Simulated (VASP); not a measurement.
# Ir3Ru2 (P-6m2) in VASP: single point with PBE

Aim: the single point of Ir3Ru2 with PBE.

Program: VASP 6.6.1. These are calculated values, not measurements. Logs are shortened: lines on timing, memory, paths and dates and some standing lists are left out, and cuts for length are marked.

## 1. The cell of the first run

It takes space group P-6m2 (No. 187, hexagonal). The conventional cell has a = 2.740 Å, b = 2.740 Å, c = 21.876 Å, α = 90.00°, β = 90.00°, γ = 120.00°. Ru (site symmetry 3m) has 6 Ir at 2.69 to 2.70 Å and 6 Ru at 2.74 Å within 3.5 Å. Within 3.5 Å of Ru (site symmetry 3m) lie 6 Ir at 2.67 to 2.69 Å and 6 Ru at 2.74 Å. Ir (site symmetry -6m2) has 6 Ru at 2.70 Å and 6 Ir at 2.74 Å within 3.6 Å. Ir (site symmetry 3m) has 6 Ru at 2.69 Å and 6 Ir at 2.74 Å within 3.5 Å. Within 3.5 Å of Ir (site symmetry 3m) lie 3 Ru at 2.67 Å and 9 Ir at 2.74 to 2.75 Å. Ir (site symmetry -6m2) has 12 Ir at 2.74 to 2.75 Å within 3.6 Å.

## 2. Single point, PBE

File INCAR:

```
PREC     = Accurate       # precision mode
ENCUT    = 500            # plane-wave cutoff, eV
EDIFF    = 1E-6           # SCF threshold, eV
ISMEAR   = 0              # smearing method
SIGMA    = 0.2            # smearing width, eV
LREAL    = F              # projectors in reciprocal space
LASPH    = T              # aspherical terms in the spheres
NELM     = 300            # most SCF steps
ALGO     = All            # electronic algorithm
ISIF     = 2              # what is computed and relaxed
LWAVE    = F              # write WAVECAR
LCHARG   = T              # write CHGCAR
GGA      = PE             # functional
LVHAR    = T            
NBANDS   = 66             # bands
GGA_COMPAT= F            
ISEARCH  = 1            
KPAR     = 4
```

File KPOINTS:

```
Automatic mesh
0
Gamma
  12 12 1
```

File POSCAR:

```
Ir3Ru2
1.0
    2.7398362773      0.0000000000      0.0000000000
   -1.3699181386      2.3727678183      0.0000000000
    0.0000000000      0.0000000000     21.8756200206
Ru Ir
4 6
Direct
    0.6666666667      0.3333333333      0.0997925489
    0.6666666667      0.3333333333      0.2986785103
    0.6666666667      0.3333333333      0.7013214897
    0.6666666667      0.3333333333      0.9002074511
    0.3333333333      0.6666666667      1.0000000000
    0.3333333333      0.6666666667      0.1991902396
    0.3333333333      0.6666666667      0.3971625349
    0.3333333333      0.6666666667      0.6028374651
    0.3333333333      0.6666666667      0.8008097604
    0.6666666667      0.3333333333      0.5000000000
```

Potentials or basis: VASP PAW PBE potentials, release 64 (Ru_pv, Ir).

Command:

```bash
$ cat potpaw_PBE.64/Ru_pv/POTCAR potpaw_PBE.64/Ir/POTCAR > POTCAR
$ mpirun -np 4 vasp_std > vasp.out
```

OUTCAR:

```text
PREC = Accurate
   ENCUT = 500
   EDIFF = 1E-6
   ISMEAR = 0
   LREAL = F
   LASPH = T
   NELM = 300
   ISIF = 2
   GGA = PE

 ion  position               nearest neighbor table
   1  0.667  0.333  0.100-   6 2.69   6 2.69   6 2.69   5 2.70   5 2.70   5 2.70
   2  0.667  0.333  0.299-   7 2.67   7 2.67   7 2.67   6 2.69   6 2.69   6 2.69
   3  0.667  0.333  0.701-   8 2.67   8 2.67   8 2.67   9 2.69   9 2.69   9 2.69
   4  0.667  0.333  0.900-   9 2.69   9 2.69   9 2.69   5 2.70   5 2.70   5 2.70
   5  0.333  0.667  0.000-   1 2.70   4 2.70   1 2.70   4 2.70   1 2.70   4 2.70
   6  0.333  0.667  0.199-   1 2.69   1 2.69   1 2.69   2 2.69   2 2.69   2 2.69
   7  0.333  0.667  0.397-   2 2.67   2 2.67   2 2.67  10 2.75  10 2.75  10 2.75
   8  0.333  0.667  0.603-   3 2.67   3 2.67   3 2.67  10 2.75  10 2.75  10 2.75
   9  0.333  0.667  0.801-   4 2.69   4 2.69   4 2.69   3 2.69   3 2.69   3 2.69
  10  0.667  0.333  0.500-   7 2.75   8 2.75   7 2.75   8 2.75   7 2.75   8 2.75

  LATTYP: Found a hexagonal cell.
 ALAT       =     2.7398362773
 C/A-ratio  =     7.9842800104

  Lattice vectors:

 A1 = (   2.7398362773,   0.0000000000,   0.0000000000)
 A2 = (  -1.3699181386,   2.3727678183,   0.0000000000)
 A3 = (   0.0000000000,   0.0000000000,  21.8756200206)

Analysis of symmetry for initial positions (statically):
=====================================================================
 Subroutine PRICEL returns:
 Original cell was already a primitive cell.

 Routine SETGRP: Setting up the symmetry group for a
 hexagonal supercell.

 Subroutine GETGRP returns: Found 12 space group operations
 (whereof 12 operations were pure point group operations)
 out of a pool of 24 trial point group operations.

The static configuration has the point symmetry D_3h.

Analysis of symmetry for dynamics (positions and initial velocities):
=====================================================================
 Subroutine PRICEL returns:
 Original cell was already a primitive cell.

 Routine SETGRP: Setting up the symmetry group for a
 hexagonal supercell.

 Subroutine GETGRP returns: Found 12 space group operations
 (whereof 12 operations were pure point group operations)
 out of a pool of 24 trial point group operations.

The dynamic configuration has the point symmetry D_3h.

 Subroutine INISYM returns: Found 12 space group operations
 (whereof 12 operations are pure point group operations),
 and found     1 'primitive' translations
[... 112 lines left out ...]
   ISYM   =      2    0-nonsym 1-usesym 2-fastsym
   POTIM  = 0.5000    time-step for ionic-motion
   TEBEG  =    0.0;   TEEND  =   0.0 temperature during run
   PSTRESS=    0.0 pullay stress
   NELECT =     110.0000    total number of electrons
   NUPDOWN=      -1.0000    fix difference up-down
   EMIN   =  10.00;   EMAX   =-10.00  energy-range for DOS
   EFERMI =   0.00;   METHOD = LEGACY
   ISMEAR =     0;   SIGMA  =   0.20  broadening in eV -4-tet -1-fermi 0-gaus
   EFERMI_NEDOS =   21; number of points for ismear=-14 and -15
   IALGO  =     58    algorithm
   IMIX   =      4    mixing-type and parameters
     AMIX     =   0.40;   BMIX     =  1.00
     AMIX_MAG =   1.60;   BMIX_MAG =  1.00
  volume/ion in A,a.u.               =      14.22        95.97
  Fermi-wavevector in a.u.,A,eV,Ry     =   1.502769  2.839822 30.726249  2.258316
  Thomas-Fermi vector in A             =   2.613967
   LORBIT       =      0    0 simple, 1 ext, 2 COOP (PROOUT), +10 PAW based schemes
   GGA     = PE    functional components
   LHFCALC =     F    Hartree Fock is set to
   AEXX    =    0.0000 exact exchange contribution
   IVDW    =     0    specifies the selected vdW correction
   LEPSILON=     F    determine dielectric tensor
   LRPA    =     F    only Hartree local field effects (RPA)
 non-spin polarized calculation
 Gauss-broadening in eV      SIGMA  =   0.20
  energy-cutoff  :      500.00
  volume of cell :      142.21
 maximum number of plane-waves:      3663
 NGX is ok and might be reduce to    20

 number of electron     110.0000005 magnetization

 Free energy of the ion-electron system (eV)
  ---------------------------------------------------
  ext. energy  EPLUGINS =         0.00000000
  ---------------------------------------------------
  free energy    TOTEN  =       -90.20963789 eV

  energy without entropy =      -89.99147961  energy(sigma->0) =      -90.10055875

 E-fermi :  11.1408     XC(G=0): -13.9103

 val. band max:       11.1250487253   @ k =   0.2500   0.0000   0.0000
 cond. band min:      11.1584794352   @ k =   0.3333   0.0000   0.0000
 fundamental gap:      0.0334307099
 Fermi energy:        11.1408481282

 k-point     1 :       0.0000    0.0000    0.0000
  band No.  band energies     occupation
      1     -32.2546      2.00000
      2     -32.2546      2.00000
      3     -32.1897      2.00000
      4     -32.1809      2.00000
      5     -31.7633      2.00000
      6     -31.7633      2.00000
[... 1300 lines left out ...]
     65      16.2082      0.00000
     66      16.3657      0.00000

------------------------ aborting loop because EDIFF is reached ----------------------------------------

  FORCE on cell =-STRESS in cart. coord.  units (eV):
  Direction    XX          YY          ZZ          XY          YZ          ZX
  --------------------------------------------------------------------------------------
  -------------------------------------------------------------------------------------
  Total        0.3906109      0.3906109      0.7016264      0.0000000     -0.0000000      0.0000000
  in kB        4.4006287      4.4006287      7.9045338      0.0000000     -0.0000000      0.0000000
  external PRESSURE =       5.5685970 kB  Pullay stress =       0.0000000 kB

 VOLUME and BASIS-vectors are now :
 -----------------------------------------------------------------------------
  energy-cutoff  :      500.00
  volume of cell :      142.21
      direct lattice vectors                 reciprocal lattice vectors
     2.739836277  0.000000000  0.000000000     0.364985313  0.210724368  0.000000000
    -1.369918139  2.372767818  0.000000000     0.000000000  0.421448737  0.000000000
     0.000000000  0.000000000 21.875620021     0.000000000  0.000000000  0.045712990

 POSITION                                       TOTAL-FORCE (eV/Angst)
 -----------------------------------------------------------------------------------
      1.36992      0.79092      2.18302        -0.000000      0.000000     -0.006145
      1.36992      0.79092      6.53378         0.000000     -0.000000     -0.007712
      1.36992      0.79092     15.34184         0.000000      0.000000      0.007712
      1.36992      0.79092     19.69260        -0.000000      0.000000      0.006145
     -0.00000      1.58185      0.00000        -0.000000      0.000000      0.000000
     -0.00000      1.58185      4.35741        -0.000000      0.000000     -0.006116
     -0.00000      1.58185      8.68818        -0.000000      0.000000     -0.057699
     -0.00000      1.58185     13.18744        -0.000000      0.000000      0.057699
     -0.00000      1.58185     17.51821        -0.000000      0.000000      0.006116
      1.36992      0.79092     10.93781        -0.000000      0.000000      0.000000
 -----------------------------------------------------------------------------------
    total drift:                                0.000000     -0.000000      0.000000

  FREE ENERGIE OF THE ION-ELECTRON SYSTEM (eV)
  ---------------------------------------------------
  free  energy   TOTEN  =       -90.2096378874 eV

  energy  without entropy=      -89.9914776766  energy(sigma->0) =      -90.10055778
```

OSZICAR:

```text
N       E                     dE             d eps       ncg     rms           ort
DAV:   1     0.140213997754E+04    0.14021E+04   -0.57908E+04  1254   0.176E+03
DAV:   2     0.480354944254E+01   -0.13973E+04   -0.13551E+04  1254   0.565E+02
DAV:   3    -0.892257380989E+02   -0.94029E+02   -0.85787E+02  1254   0.140E+02
DAV:   4    -0.964873252641E+02   -0.72616E+01   -0.69642E+01  1254   0.331E+01
[... 12 lines left out ...]
SDA:  88    -0.902096331346E+02   -0.37530E-05   -0.37695E-05  1254   0.225E-04   0.507E-05
CGA:  89    -0.902096335606E+02   -0.42593E-06   -0.42454E-06  1254   0.363E-04  -0.344E-07
CGA:  90    -0.902096350733E+02   -0.15127E-05   -0.15229E-05  1254   0.163E-04  -0.171E-05
CGA:  91    -0.902096371365E+02   -0.20633E-05   -0.20606E-05  1254   0.382E-04  -0.858E-07
CGA:  92    -0.902096378874E+02   -0.75083E-06   -0.75466E-06  1254   0.460E-04   0.120E-06
   1 F= -.90209638E+02 E0= -.90100558E+02  d E =-.218160E+00
```

stdout:

```text
POSCAR found type information on POSCAR RuIr
 POSCAR found :  2 types and      10 ions
 scaLAPACK will be used
 LDA part: xc-table for (Slater+PW92), standard interpolation
 POSCAR, INCAR and KPOINTS ok, starting setup
[... 97 lines left out ...]
 gam= 0.159 g(H,U,f)=  0.115E-01 0.673E-02 0.691E-03 ort(H,U,f) = 0.238E-01-0.217E-01-0.231E-02
 gam= 0.159 trial= 0.119  step=  0.1366 mean=  0.1194
 gam= 1.950 g(H,U,f)=  0.119E-01 0.229E-01 0.206E-02 ort(H,U,f) = 0.611E-02-0.597E-02-0.195E-03
 gam= 1.950 trial= 0.121  step=  0.0525 mean=  0.1211
 gam= 2.171 g(H,U,f)=  0.121E-01 0.573E-01 0.106E-01 ort(H,U,f) = 0.375E-02-0.120E-02-0.150E-02
 gam= 2.171 trial= 0.114  step=  0.0503 mean=  0.1142
 gam= 0.100 g(H,U,f)=  0.572E-02 0.211E-02 0.190E-03 ort(H,U,f) = 0.252E-02-0.280E-02 0.315E-03
```

Run time: 4.8 min. Hardware: 4 MPI ranks of Intel Xeon 6975P-C (Granite Rapids), shared host; peak memory 0.45 GiB.

What came out:

* Free energy: -90.2096 eV
* Pressure: 0.6 GPa
* Largest force: 0.058 eV/Å
* Band gap on the k mesh: zero (bands 55 and 56 overlap by 2.43 eV)

Forces on the atoms (eV/Å):
```
Ru   0.000  0.000 -0.006
Ru   0.000  0.000 -0.008
Ru   0.000  0.000  0.008
Ru   0.000  0.000  0.006
Ir   0.000  0.000  0.000
Ir   0.000  0.000 -0.006
Ir   0.000  0.000 -0.058
Ir   0.000  0.000  0.058
Ir   0.000  0.000  0.006
Ir   0.000  0.000  0.000
```

Caveat: spin-orbit coupling is left out, which moves the levels of the heavy elements.

The gap in the log of VASP goes by the Fermi energy; the results here count the filled bands.